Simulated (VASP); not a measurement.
# As in VASP: single point with r2SCAN+rVV10

Aim: the single point of As with r2SCAN+rVV10.

Everything below comes from runs of VASP 6.6.1. Logs are shortened: lines on timing, memory, paths and dates and some standing lists are left out, and cuts for length are marked.

### 1 The cell of the first run

The cell holds a slab with vacuum, 2 atoms: a = 3.560 Å, b = 3.560 Å, c = 29.711 Å, α = 90.00°, β = 90.00°, γ = 120.00°.

### 2 Single point, r2SCAN+rVV10

POSCAR reads:

```
As
1.0
    3.5595566216      0.0000000000      0.0000000000
   -1.7797783108      3.0826664605      0.0000000000
    0.0000000000      0.0000000000     29.7111990002
As
2
Direct
    0.3333333333      0.6666666667      0.6972496966
    0.6666666667      0.3333333333      0.7451918819
```

INCAR.step1 reads:

```
SYSTEM = As
PREC     = Accurate       ! precision mode
ENCUT    = 440            ! plane-wave cutoff, eV
ISMEAR   = 0              ! smearing method
SIGMA    = 0.04           ! smearing width, eV
LREAL    = .FALSE.        ! projectors in reciprocal space
LASPH    = .TRUE.         ! aspherical terms in the spheres
NELM     = 120            ! most SCF steps
LDIPOL   = .TRUE.       
IDIPOL   = 3            
DIPOL    = 0.5 0.5 0.721
NBANDS   = 12             ! bands
GGA      = PE             ! functional
ALGO     = Normal         ! electronic algorithm
EDIFF    = 1E-5           ! SCF threshold, eV
LWAVE    = .TRUE.         ! write WAVECAR
LCHARG   = .FALSE.        ! write CHGCAR
GGA_COMPAT= .FALSE.      
NELMDL   = -8
```

INCAR.step2 reads:

```
SYSTEM = As
PREC     = Accurate       ! precision mode
ENCUT    = 440            ! plane-wave cutoff, eV
EDIFF    = 1E-6           ! SCF threshold, eV
ISMEAR   = 0              ! smearing method
SIGMA    = 0.04           ! smearing width, eV
LREAL    = .FALSE.        ! projectors in reciprocal space
LASPH    = .TRUE.         ! aspherical terms in the spheres
NELM     = 120            ! most SCF steps
ALGO     = Normal         ! electronic algorithm
ISIF     = 2              ! what is computed and relaxed
LWAVE    = .FALSE.        ! write WAVECAR
LCHARG   = .TRUE.         ! write CHGCAR
LDIPOL   = .TRUE.       
IDIPOL   = 3            
DIPOL    = 0.5 0.5 0.721
METAGGA  = R2SCAN         ! meta-GGA
LMIXTAU  = .TRUE.       
LUSE_VDW = .TRUE.       
IVDW_NL  = 2            
BPARAM   = 11.95        
CPARAM   = 0.0093       
LELF     = .TRUE.         ! ELF
LVHAR    = .TRUE.       
LVACPOTAV= .TRUE.       
NBANDS   = 12             ! bands
ISTART   = 1            
GGA_COMPAT= .FALSE.
```

KPOINTS reads:

```
Automatic mesh
0
G
  12 12 1
  0 0 0
```

Potentials or basis: VASP PAW PBE potentials, release 64 (As).

Run with:

```
$ cat potpaw_PBE.64/As/POTCAR > POTCAR
$ cp INCAR.step1 INCAR
$ mpirun -np 1 vasp_std > vasp.out
$ cp INCAR.step2 INCAR
$ mpirun -np 1 vasp_std > vasp.out
```

OUTCAR:

```text
SYSTEM = As
   PREC = Accurate
   ENCUT = 440
   EDIFF = 1E-6
   ISMEAR = 0
   LREAL = .FALSE.
   LASPH = .TRUE.
   NELM = 120
   ISIF = 2
   METAGGA = R2SCAN
   IVDW_NL = 2
   BPARAM = 11.95
   ISTART = 1

 ion  position               nearest neighbor table
   1  0.333  0.667  0.697-   2 2.50   2 2.50   2 2.50
   2  0.667  0.333  0.745-   1 2.50   1 2.50   1 2.50

  LATTYP: Found a hexagonal cell.
 ALAT       =     3.5595566216
 C/A-ratio  =     8.3468819740

  Lattice vectors:

 A1 = (   3.5595566216,   0.0000000000,   0.0000000000)
 A2 = (  -1.7797783108,   3.0826664605,   0.0000000000)
 A3 = (   0.0000000000,   0.0000000000,  29.7111990002)

Analysis of symmetry for initial positions (statically):
=====================================================================
 Subroutine PRICEL returns:
 Original cell was already a primitive cell.

 Routine SETGRP: Setting up the symmetry group for a
 hexagonal supercell.

 Subroutine GETGRP returns: Found 12 space group operations
 (whereof  6 operations were pure point group operations)
 out of a pool of 24 trial point group operations.

The static configuration has the point symmetry C_3v.
 The point group associated with its full space group is D_3d.

Analysis of symmetry for dynamics (positions and initial velocities):
=====================================================================
 Subroutine PRICEL returns:
 Original cell was already a primitive cell.

 Routine SETGRP: Setting up the symmetry group for a
 hexagonal supercell.

 Subroutine GETGRP returns: Found 12 space group operations
 (whereof  6 operations were pure point group operations)
 out of a pool of 24 trial point group operations.

The dynamic configuration has the point symmetry C_3v.
 The point group associated with its full space group is D_3d.

 Subroutine INISYM returns: Found 12 space group operations
 (whereof  6 operations are pure point group operations),
 and found     1 'primitive' translations

----------------------------------------------------------------------------------------

                                     Primitive cell

  volume of cell :     326.0188

  direct lattice vectors                    reciprocal lattice vectors
     3.559556622  0.000000000  0.000000000     0.280933865  0.162197243  0.000000000
    -1.779778311  3.082666461  0.000000000     0.000000000  0.324394485  0.000000000
     0.000000000  0.000000000 29.711199000     0.000000000  0.000000000  0.033657342

  length of vectors
     3.559556622  3.559556622 29.711199000     0.324394485  0.324394485  0.033657342

  position of ions in fractional coordinates (direct lattice)
     0.333333333  0.666666667  0.697249697
     0.666666667  0.333333333  0.745191882

  ion indices of the primitive-cell ions
   primitive index   ion index
                 1           1
                 2           2

----------------------------------------------------------------------------------------

 KPOINTS: Automatic mesh

Automatic generation of k-mesh.
 Grid dimensions read from file:
 generate k-points for:   12   12    1

 Generating k-lattice:

  Cartesian coordinates                     Fractional coordinates (reciprocal lattice)
     0.023411155  0.013516437  0.000000000     0.083333333  0.000000000  0.000000000
     0.000000000  0.027032874  0.000000000     0.000000000  0.083333333  0.000000000
     0.000000000  0.000000000  0.033657342     0.000000000  0.000000000  1.000000000

  Length of vectors
     0.027032874  0.027032874  0.033657342

  Shift w.r.t. Gamma in fractional coordinates (k-lattice)
     0.000000000  0.000000000  0.000000000

 Subroutine IBZKPT returns following result:
 ===========================================

 Found     19 irreducible k-points:

 Following reciprocal coordinates:
            Coordinates               Weight
  0.000000  0.000000  0.000000      1.000000
  0.083333 -0.000000  0.000000      6.000000
  0.166667  0.000000  0.000000      6.000000
  0.250000 -0.000000  0.000000      6.000000
  0.333333 -0.000000  0.000000      6.000000
  0.416667  0.000000  0.000000      6.000000
[... 11 lines left out ...]
  0.333333  0.250000  0.000000     12.000000
  0.333333  0.333333  0.000000      2.000000
   k-points           NKPTS =     19   k-points in BZ     NKDIM =     19   number of bands    NBANDS=     12
   number of dos      NEDOS =    301   number of ions     NIONS =      2
   total plane-waves  NPLWV = 120960
   dimension x,y,z NGX =    24 NGY =   24 NGZ =  210
   dimension x,y,z NGXF=    48 NGYF=   48 NGZF=  420
   ions per type =               2
   NGX,Y,Z   is equivalent  to a cutoff of  11.21, 11.21, 11.75 a.u.
   NGXF,Y,Z  is equivalent  to a cutoff of  22.42, 22.42, 23.50 a.u.
 SYSTEM =  As
   PREC   = accura    normal or accurate (medium, high low for compatibility)
   ISTART =      1    job   : 0-new  1-cont  2-samecut
   ICHARG =      0    charge: 1-file 2-atom 10-const
   ISPIN  =      1    spin polarized calculation?
   LNONCOLLINEAR =      F non collinear calculations
   LSORBIT =      F    spin-orbit coupling
   LASPH  =      T    aspherical Exc in radial PAW
   ENCUT  =  440.0 eV  32.34 Ry    5.69 a.u.   6.09  6.09 50.82*2*pi/ulx,y,z
   NELM   =    120;   NELMIN=  2; NELMDL=  0     # of ELM steps
   EDIFF  = 0.1E-05   stopping-criterion for ELM
   LREAL  =      F    real-space projection
   EDIFFG = 0.1E-04   stopping-criterion for IOM
   NSW    =      0    number of steps for IOM
   IBRION =     -1    ionic relax: 0-MD 1-quasi-New 2-CG
   NFREE  =      0    steps in history (QN), initial steepest desc. (CG)
   ISIF   =      2    stress and relaxation
   ISYM   =      2    0-nonsym 1-usesym 2-fastsym
   POTIM  = 0.5000    time-step for ionic-motion
   TEBEG  =    0.0;   TEEND  =   0.0 temperature during run
   PSTRESS=    0.0 pullay stress
   NELECT =      10.0000    total number of electrons
   NUPDOWN=      -1.0000    fix difference up-down
   EMIN   =  10.00;   EMAX   =-10.00  energy-range for DOS
   EFERMI =   0.00;   METHOD = LEGACY
   ISMEAR =     0;   SIGMA  =   0.04  broadening in eV -4-tet -1-fermi 0-gaus
   EFERMI_NEDOS =   21; number of points for ismear=-14 and -15
   IALGO  =     38    algorithm
   IMIX   =      4    mixing-type and parameters
     AMIX     =   0.40;   BMIX     =  1.00
     AMIX_MAG =   1.60;   BMIX_MAG =  1.00
  volume/ion in A,a.u.               =     163.01      1100.04
  Fermi-wavevector in a.u.,A,eV,Ry     =   0.512461  0.968410  3.573108  0.262616
  Thomas-Fermi vector in A             =   1.526456
   LORBIT       =      0    0 simple, 1 ext, 2 COOP (PROOUT), +10 PAW based schemes
   METAGGA = R2SCAN    functional components
   LHFCALC =     F    Hartree Fock is set to
   AEXX    =    0.0000 exact exchange contribution
   IVDW_NL    =     2    kernel type
   BPARAM     =11.9500
   IVDW    =     0    specifies the selected vdW correction
   LEPSILON=     F    determine dielectric tensor
   LRPA    =     F    only Hartree local field effects (RPA)
 non-spin polarized calculation
 Gauss-broadening in eV      SIGMA  =   0.04
  energy-cutoff  :      440.00
  volume of cell :      326.02
 maximum number of plane-waves:      6894
   NGX = 13   NGY = 13   NGZ =101

 number of electron       9.9999999 magnetization

 dipolmoment           0.000000      0.000000      0.000007 electrons x Angstroem

 Free energy of the ion-electron system (eV)
  ---------------------------------------------------
  ext. energy  EPLUGINS =         0.00000000
  ---------------------------------------------------
  free energy    TOTEN  =       -28.98167676 eV

  energy without entropy =      -28.98167676  energy(sigma->0) =      -28.98167676

 E-fermi :  -3.8819     XC(G=0):  -1.7382

 val. band max:       -4.1031476249   @ k =   0.0000   0.0000   0.0000
 cond. band min:      -2.4093541285   @ k =   0.3333  -0.0000   0.0000
 fundamental gap:      1.6937934964
 Fermi energy:        -3.8819334220

 k-point     1 :       0.0000    0.0000    0.0000
  band No.  band energies     occupation
      1     -18.4203      2.00000
      2     -11.8089      2.00000
      3      -5.0199      2.00000
      4      -4.1031      2.00000
      5      -4.1031      2.00000
      6      -1.6283      0.00000
      7      -0.4424      0.00000
      8      -0.4424      0.00000
      9       1.0851      0.00000
     10       1.2603      0.00000
     11       1.5339      0.00000
     12       1.7278      0.00000

 k-point     2 :       0.0833   -0.0000    0.0000
  band No.  band energies     occupation
      1     -18.3202      2.00000
      2     -11.7831      2.00000
      3      -5.0191      2.00000
      4      -4.9691      2.00000
      5      -4.3293      2.00000
      6      -1.1238      0.00000
      7      -0.4582      0.00000
      8      -0.2236      0.00000
      9       1.2272      0.00000
     10       1.3719      0.00000
     11       1.6443      0.00000
     12       1.8444      0.00000

 k-point     3 :       0.1667    0.0000    0.0000
  band No.  band energies     occupation
      1     -18.0226      2.00000
      2     -11.7530      2.00000
      3      -6.4633      2.00000
      4      -4.8555      2.00000
      5      -4.8289      2.00000
      6      -1.6450      0.00000
      7       0.1940      0.00000
      8       0.3722      0.00000
      9       1.5757      0.00000
     10       1.7193      0.00000
     11       1.9736      0.00000
     12       2.1801      0.00000
[... 211 lines left out ...]
 k-point    18 :       0.3333    0.2500    0.0000
  band No.  band energies     occupation
      1     -15.2434      2.00000
      2     -13.9251      2.00000
      3      -8.5682      2.00000
      4      -6.9067      2.00000
      5      -5.9528      2.00000
      6      -1.9231      0.00000
      7       0.0714      0.00000
      8       0.7593      0.00000
      9       4.1928      0.00000
     10       4.7172      0.00000
     11       4.9833      0.00000
     12       5.4080      0.00000

 k-point    19 :       0.3333    0.3333    0.0000
  band No.  band energies     occupation
      1     -14.5643      2.00000
      2     -14.5643      2.00000
      3      -8.8168      2.00000
      4      -6.4099      2.00000
      5      -6.4099      2.00000
      6      -2.1854      0.00000
      7       0.5847      0.00000
      8       0.5847      0.00000
      9       4.4229      0.00000
     10       5.4922      0.00000
     11       5.4924      0.00000
     12       6.2952      0.00000

------------------------ aborting loop because EDIFF is reached ----------------------------------------

  FORCE on cell =-STRESS in cart. coord.  units (eV):
  Direction    XX          YY          ZZ          XY          YZ          ZX
  --------------------------------------------------------------------------------------
  -------------------------------------------------------------------------------------
  Total       -0.2159716     -0.2159716     -0.8968462     -0.0000000      0.0000000      0.0000000
  in kB       -1.0613648     -1.0613648     -4.4074354     -0.0000000      0.0000000      0.0000000
  external PRESSURE =      -2.1767217 kB  Pullay stress =       0.0000000 kB

 VOLUME and BASIS-vectors are now :
 -----------------------------------------------------------------------------
  energy-cutoff  :      440.00
  volume of cell :      326.02
      direct lattice vectors                 reciprocal lattice vectors
     3.559556622  0.000000000  0.000000000     0.280933865  0.162197243  0.000000000
    -1.779778311  3.082666461  0.000000000     0.000000000  0.324394485  0.000000000
     0.000000000  0.000000000 29.711199000     0.000000000  0.000000000  0.033657342

 POSITION                                       TOTAL-FORCE (eV/Angst)
 -----------------------------------------------------------------------------------
     -0.00000      2.05511     20.71612         0.000000      0.000000      0.620757
      1.77978      1.02756     22.14054        -0.000000     -0.000000     -0.620757
 -----------------------------------------------------------------------------------
    total drift:                                0.000000     -0.000000      0.000021

  FREE ENERGIE OF THE ION-ELECTRON SYSTEM (eV)
  ---------------------------------------------------
  free  energy   TOTEN  =       -28.9816767649 eV

  energy  without entropy=      -28.9816767649  energy(sigma->0) =      -28.98167676

 vacuum level on the upper side and lower side of the slab         1.291         1.291
```

It took 6 min on 1 thread of Intel Xeon 8481C, shared host; peak memory 0.81 GiB.

What came out:

```yaml
Free_energy: -28.9817 eV
Largest_force: 0.621 eV/Å
Band_gap_on_the_k_mesh: 1.69 eV (least direct gap 2.47 eV)
```

Forces on the atoms (eV/Å):
```
As   0.000  0.000  0.621
As   0.000  0.000 -0.621
```

Caveat: the PAW data sets were made with another functional, which shifts forces and pressure a little.
